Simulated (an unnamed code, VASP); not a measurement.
# Ti: VASP beside the unnamed code

INCAR

```
  ALGO = Fast
  EDIFF = 1E-6
  ENCUT = 520
  GGA = PE
  ISIF = 2
  ISMEAR = 0
  LASPH = T
  LCHARG = F
  LREAL = F
  LWAVE = F
  NBANDS = 19
  NELM = 80
  PREC = Accurate
  SIGMA = 0.15
```

KPOINTS

```
k-points
0
Gamma
  18 18 10
```

POSCAR

```
Ti
1.0
    2.9499978604      0.0221249840      0.0000000000
   -1.4558381320      2.5437105962      0.0000000000
    0.0000000000      0.0000000000      4.6860000000
Ti
2
Direct
    0.3333333333      0.6666666667      0.2500000000
    0.6666666667      0.3333333333      0.7500000000
```

Input for the unnamed code:

```yaml
crystal:
  lattice:
    - [2.9499978604, 0.022124984, 0.0]
    - [-1.455838132, 2.5437105962, 0.0]
    - [0.0, 0.0, 4.686]
  atoms:
    - { symbol: Ti, position: [0.3333333333, 0.6666666667, 0.25] }
    - { symbol: Ti, position: [0.6666666667, 0.3333333333, 0.75] }
basis:
  ecutwfc: 420
kpoints:
  mp_grid: { grid: [18, 18, 10] }
hamiltonian:
  xc: pbe
scf:
  occupations: { method: gaussian, width: 0.15 }
output:
  forces: true
  stress: true
  eigenvalues: true
```

Change from the starting cell: strain +0.0150 x Voigt [0, 0, 0, 0, 0, 1], atoms carried along.

Alike in both runs: task single point; functional PBE; k mesh 18 × 18 × 10; occupations gaussian, width 0.15 eV; no spin polarisation.

```csv
,VASP,unnamed code
version,VASP 6.6.1,unnamed code
potentials or method,"VASP PAW PBE potentials, release 64 (Ti_sv)","scalar-relativistic, plane waves, PAW"
plane-wave cutoff (eV),520,420
valence electrons in the cell,24,24
```

```csv
,VASP,unnamed code,unnamed code less VASP
gap on the k mesh at the Fermi level (eV),none,none,-
pressure (GPa),-2.2,-1.6,+0.59
"traceless stress, the component that is largest in VASP (GPa)",-0.94,-0.95,-0.009
rms of the force components (eV/Å),0.023,0.024,+0.0003
```

Atom by atom the forces differ by 0.000 eV/Å (rms over components). A gap of «none» marks a metal or a gap that the smearing closes.

Cost of the runs:

- unnamed code: 17 s of wall time on 1 thread of an Intel Xeon Platinum 8488C (Sapphire Rapids), started by `dft run input.yaml --threads 1 --pin off --max-ram 2560MiB --backend cpu --events-out ev --progress --plain --runs-dir out`.

Each time is that of a single run on a host shared with other jobs, which can slow it. A time includes anything else that the run computed. The unnamed code was a development build.
